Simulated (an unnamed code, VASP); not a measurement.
## LaAgS2: VASP beside the unnamed code

```
Ag La S
1.0
     2.10874    1.21748    6.01286
    -2.10874    1.21748    6.01286
     0.00000   -2.43496    6.01286
Ag La S
1 1 2
Direct
  0.00000 0.00000 0.00000
  0.50000 0.50000 0.50000
  0.25192 0.25192 0.25192
  0.74808 0.74808 0.74808
```

Change from the starting cell: epitaxial_xy strain -1.0%.

Alike in both runs: task single point; functional r2SCAN; k mesh 8 × 8 × 8; no spin polarisation.

|  | VASP | unnamed code |
| --- | --- | --- |
| version | VASP 6.6.1 | unnamed code |
| potentials or method | VASP PAW PBE potentials, release 64 (Ag, La, S) | plane waves, PAW |
| plane-wave cutoff (eV) | 520 | 500 |
| occupations | gaussian, width 0.01 eV | fixed |
| valence electrons in the cell | 34 | 42 |

|  | VASP | unnamed code | unnamed code less VASP |
| --- | --- | --- | --- |
| gap on the k mesh at the Fermi level (eV) | 2.53 | 2.53 | -0.003 |
| pressure (GPa) | 0.6 | 0.8 | +0.20 |
| traceless stress, the component that is largest in VASP (GPa) | -0.73 | -0.76 | -0.026 |
| rms of the force components (eV/Å) | 0.004 | 0.000 | -0.0031 |

VASP's potentials were made for PBE, not for r2SCAN. Atom by atom the forces differ by 0.004 eV/Å (rms over components). VASP's potentials hold 34 valence electrons a cell and the unnamed code's 42, so a difference there can come from the potentials and not from the codes.

Spin-orbit coupling is off throughout.

Time and hardware:

- unnamed code: 9.7 s of wall time on 4 threads of an AMD EPYC (Zen 3), started by `dft run input.yaml --threads 4 --pin off --max-ram 4608MiB --backend cpu --events-out ev --progress --plain --runs-dir out`.

Each time is that of a single run on a shared host, so it is rough. A run may also have computed things that aren't shown. The unnamed code was a development build. These times show the scale of the cost.
